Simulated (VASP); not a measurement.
# Zr3H (P6_3/mmc) in VASP: single point with PBE

Aim: the single point of Zr3H with PBE.

Everything below comes from runs of VASP 6.6.1. Logs are shortened: lines on timing, memory, paths and dates and some standing lists are left out, and cuts for length are marked.

## Step 1: The cell of the first run

It takes space group P6_3/mmc (No. 194, hexagonal). The conventional cell has a = 3.222 Å, b = 3.222 Å, c = 15.777 Å, α = 90.00°, β = 90.00°, γ = 120.00°. Within 3.0 Å of Zr (site symmetry 3m) lie 3 H at 2.30 Å. Within 4.6 Å of Zr (site symmetry -6m2) lie 18 Zr at 3.19 to 4.53 Å and 6 H at 4.36 Å. H (site symmetry -3m) has 6 Zr at 2.30 Å within 3.0 Å.

The cell was generated, and may not be a known phase.

## Step 2: Single point, PBE

Contents of INCAR:

```
SYSTEM = Zr3H
ALGO = Normal
EDIFF = 1E-6
ENCUT = 520
GGA = PE
ISIF = 2
ISMEAR = 0
LASPH = .TRUE.
LCHARG = .TRUE.
LELF = .TRUE.
LREAL = .FALSE.
LVHAR = .TRUE.
LWAVE = .FALSE.
NBANDS = 47
NELM = 80
PREC = Accurate
SIGMA = 0.2
```

Contents of KPOINTS:

```
k-points
0
G
  6 6 2
  0 0 0
```

Contents of POSCAR:

```
Zr3H
1.0
    3.2218733092      0.0000000032      0.0000000000
   -1.6109366574      2.7902241319      0.0000000000
    0.0000000000      0.0000000000     15.7769739887
Zr H
6 2
Direct
    0.3333333333      0.6666666667      0.0857899387
    0.6666666667      0.3333333333      0.5857899387
    0.3333333333      0.6666666667      0.4142100613
    0.6666666667      0.3333333333      0.9142100613
    0.3333333333      0.6666666667      0.7500000000
    0.6666666667      0.3333333333      0.2500000000
    0.0000000000      0.0000000000      0.0000000000
    0.0000000000      0.0000000000      0.5000000000
```

Potentials or basis: VASP PAW PBE potentials, release 64 (Zr_sv, H).

Command:

```
$ cat potpaw_PBE.64/Zr_sv/POTCAR potpaw_PBE.64/H/POTCAR > POTCAR
$ mpirun -np 1 vasp_std > vasp.out
```

OUTCAR:

```text
SYSTEM = Zr3H
   EDIFF = 1E-6
   ENCUT = 520
   GGA = PE
   ISIF = 2
   ISMEAR = 0
   LASPH = .TRUE.
   LREAL = .FALSE.
   NELM = 80
   PREC = Accurate

 ion  position               nearest neighbor table
   1  0.333  0.667  0.086-   7 2.30   7 2.30   7 2.30   6 3.19   6 3.19   6 3.19   4 3.28   4 3.28
                             4 3.28
   2  0.667  0.333  0.586-   8 2.30   8 2.30   8 2.30   5 3.19   5 3.19   5 3.19   3 3.28   3 3.28
                             3 3.28
   3  0.333  0.667  0.414-   8 2.30   8 2.30   8 2.30   6 3.19   6 3.19   6 3.19   2 3.28   2 3.28
                             2 3.28
   4  0.667  0.333  0.914-   7 2.30   7 2.30   7 2.30   5 3.19   5 3.19   5 3.19   1 3.28   1 3.28
                             1 3.28
   5  0.333  0.667  0.750-   2 3.19   4 3.19   2 3.19   4 3.19   2 3.19   4 3.19
   6  0.667  0.333  0.250-   1 3.19   3 3.19   1 3.19   3 3.19   1 3.19   3 3.19
   7  0.000  0.000  0.000-   1 2.30   4 2.30   1 2.30   4 2.30   4 2.30   1 2.30
   8  0.000  0.000  0.500-   2 2.30   3 2.30   3 2.30   2 2.30   2 2.30   3 2.30

  LATTYP: Found a hexagonal cell.
 ALAT       =     3.2218733092
 C/A-ratio  =     4.8968325178

  Lattice vectors:

 A1 = (   3.2218733092,   0.0000000032,   0.0000000000)
 A2 = (  -1.6109366574,   2.7902241319,   0.0000000000)
 A3 = (   0.0000000000,   0.0000000000,  15.7769739887)

Analysis of symmetry for initial positions (statically):
=====================================================================
 Subroutine PRICEL returns:
 Original cell was already a primitive cell.

 Routine SETGRP: Setting up the symmetry group for a
 hexagonal supercell.

 Subroutine GETGRP returns: Found 24 space group operations
 (whereof 12 operations were pure point group operations)
 out of a pool of 24 trial point group operations.

The static configuration has the point symmetry D_3d.
 The point group associated with its full space group is D_6h.

Analysis of symmetry for dynamics (positions and initial velocities):
=====================================================================
 Subroutine PRICEL returns:
 Original cell was already a primitive cell.

 Routine SETGRP: Setting up the symmetry group for a
 hexagonal supercell.

 Subroutine GETGRP returns: Found 24 space group operations
 (whereof 12 operations were pure point group operations)
 out of a pool of 24 trial point group operations.

The dynamic configuration has the point symmetry D_3d.
 The point group associated with its full space group is D_6h.

 Subroutine INISYM returns: Found 24 space group operations
 (whereof 12 operations are pure point group operations),
 and found     1 'primitive' translations

[... 105 lines left out ...]
   PSTRESS=    0.0 pullay stress
   NELECT =      74.0000    total number of electrons
   NUPDOWN=      -1.0000    fix difference up-down
   EMIN   =  10.00;   EMAX   =-10.00  energy-range for DOS
   EFERMI =   0.00;   METHOD = LEGACY
   ISMEAR =     0;   SIGMA  =   0.20  broadening in eV -4-tet -1-fermi 0-gaus
   EFERMI_NEDOS =   21; number of points for ismear=-14 and -15
   IALGO  =     38    algorithm
   IMIX   =      4    mixing-type and parameters
     AMIX     =   0.40;   BMIX     =  1.00
     AMIX_MAG =   1.60;   BMIX_MAG =  1.00
  volume/ion in A,a.u.               =      17.73       119.64
  Fermi-wavevector in a.u.,A,eV,Ry     =   1.317938  2.490542 23.632784  1.736961
  Thomas-Fermi vector in A             =   2.447943
   LORBIT       =      0    0 simple, 1 ext, 2 COOP (PROOUT), +10 PAW based schemes
   GGA     = PE    functional components
   LHFCALC =     F    Hartree Fock is set to
   AEXX    =    0.0000 exact exchange contribution
   IVDW    =     0    specifies the selected vdW correction
   LEPSILON=     F    determine dielectric tensor
   LRPA    =     F    only Hartree local field effects (RPA)
 non-spin polarized calculation
 Gauss-broadening in eV      SIGMA  =   0.20
  energy-cutoff  :      520.00
  volume of cell :      141.83
 maximum number of plane-waves:      3894
 NGX is ok and might be reduce to    24

 number of electron      74.0000000 magnetization

 Free energy of the ion-electron system (eV)
  ---------------------------------------------------
  ext. energy  EPLUGINS =         0.00000000
  ---------------------------------------------------
  free energy    TOTEN  =       -58.82991358 eV

  energy without entropy =      -58.62446860  energy(sigma->0) =      -58.72719109

 E-fermi :   9.0856     XC(G=0): -11.1891

 val. band max:        9.0692710284   @ k =   0.3333   0.3333   0.0000
 cond. band min:       9.0865222040   @ k =   0.1667   0.1667   0.0000
 fundamental gap:      0.0172511755
 Fermi energy:         9.0856056893

 k-point     1 :       0.0000    0.0000    0.0000
  band No.  band energies     occupation
      1     -39.7426      2.00000
      2     -39.7184      2.00000
      3     -39.7020      2.00000
      4     -39.6630      2.00000
      5     -39.6076      2.00000
      6     -39.5928      2.00000
[... 689 lines left out ...]
     46      11.0035      0.00000
     47      12.7038      0.00000

------------------------ aborting loop because EDIFF is reached ----------------------------------------

  FORCE on cell =-STRESS in cart. coord.  units (eV):
  Direction    XX          YY          ZZ          XY          YZ          ZX
  --------------------------------------------------------------------------------------
  -------------------------------------------------------------------------------------
  Total        0.3280532      0.3280532      0.6175847     -0.0000000      0.0000000     -0.0000000
  in kB        3.7058135      3.7058135      6.9764724     -0.0000000      0.0000000     -0.0000000
  external PRESSURE =       4.7960331 kB  Pullay stress =       0.0000000 kB

 VOLUME and BASIS-vectors are now :
 -----------------------------------------------------------------------------
  energy-cutoff  :      520.00
  volume of cell :      141.83
      direct lattice vectors                 reciprocal lattice vectors
     3.221873309  0.000000003  0.000000000     0.310378436  0.179197074  0.000000000
    -1.610936657  2.790224132  0.000000000    -0.000000000  0.358394148  0.000000000
     0.000000000  0.000000000 15.776973989     0.000000000  0.000000000  0.063383511

 POSITION                                       TOTAL-FORCE (eV/Angst)
 -----------------------------------------------------------------------------------
     -0.00000      1.86015      1.35351         0.000000      0.000000     -0.015673
      1.61094      0.93007      9.24199        -0.000000     -0.000000     -0.015673
     -0.00000      1.86015      6.53498         0.000000     -0.000000      0.015673
      1.61094      0.93007     14.42347        -0.000000     -0.000000      0.015673
     -0.00000      1.86015     11.83273         0.000000     -0.000000      0.000000
      1.61094      0.93007      3.94424        -0.000000      0.000000      0.000000
      0.00000      0.00000      0.00000        -0.000000      0.000000      0.000000
      0.00000      0.00000      7.88849        -0.000000      0.000000      0.000000
 -----------------------------------------------------------------------------------
    total drift:                                0.000000      0.000000      0.000000

  FREE ENERGIE OF THE ION-ELECTRON SYSTEM (eV)
  ---------------------------------------------------
  free  energy   TOTEN  =       -58.8299135798 eV

  energy  without entropy=      -58.6244686025  energy(sigma->0) =      -58.72719109
```

stdout:

```text
POSCAR found type information on POSCAR ZrH
 POSCAR found :  2 types and       8 ions
 scaLAPACK will be used
 LDA part: xc-table for (Slater+PW92), standard interpolation
 POSCAR, INCAR and KPOINTS ok, starting setup
 FFT: planning ... GRIDC
 FFT: planning ... GRID_SOFT
 FFT: planning ... GRID
 WAVECAR not read
 entering main loop
```

Wall time 89 s (1 thread of Intel Xeon Platinum 8488C (Sapphire Rapids), shared host); peak memory 0.27 GiB.

What came out:

* Free energy: -58.8299 eV
* Pressure: 0.5 GPa
* Largest force: 0.016 eV/Å
* Band gap on the k mesh: zero (bands 37 and 38 overlap by 0.83 eV)

Forces in eV/Å, atoms in the order of the input:
```
Zr   0.000  0.000 -0.016
Zr   0.000  0.000 -0.016
Zr   0.000  0.000  0.016
Zr   0.000  0.000  0.016
Zr   0.000  0.000  0.000
Zr   0.000  0.000  0.000
H    0.000  0.000  0.000
H    0.000  0.000  0.000
```

Levels at points of the mesh, in eV from the Fermi level:
```tsv
k point	band 32	band 33	band 34	band 35	band 36	band 37	band 38	band 39	band 40	band 41
(0.00, 0.00, 0.00)	-0.87	0.14	0.30	0.36	0.54	0.54	0.72	0.72	0.72	0.72
(0.50, 0.00, 0.00)	-1.53	-1.40	-1.35	-1.13	-0.66	0.34	0.52	0.74	0.93	0.93
(0.00, 0.00, 0.50)	-1.13	0.18	0.18	0.62	0.62	0.62	0.62	0.62	0.62	0.80
(0.50, 0.00, 0.50)	-1.91	-1.20	-1.20	-1.07	-1.07	0.56	0.56	0.70	0.70	1.05
```

Caveat: the k points lie up to 0.38 Å⁻¹ apart, too coarse for converged energies and pressures of a metal.
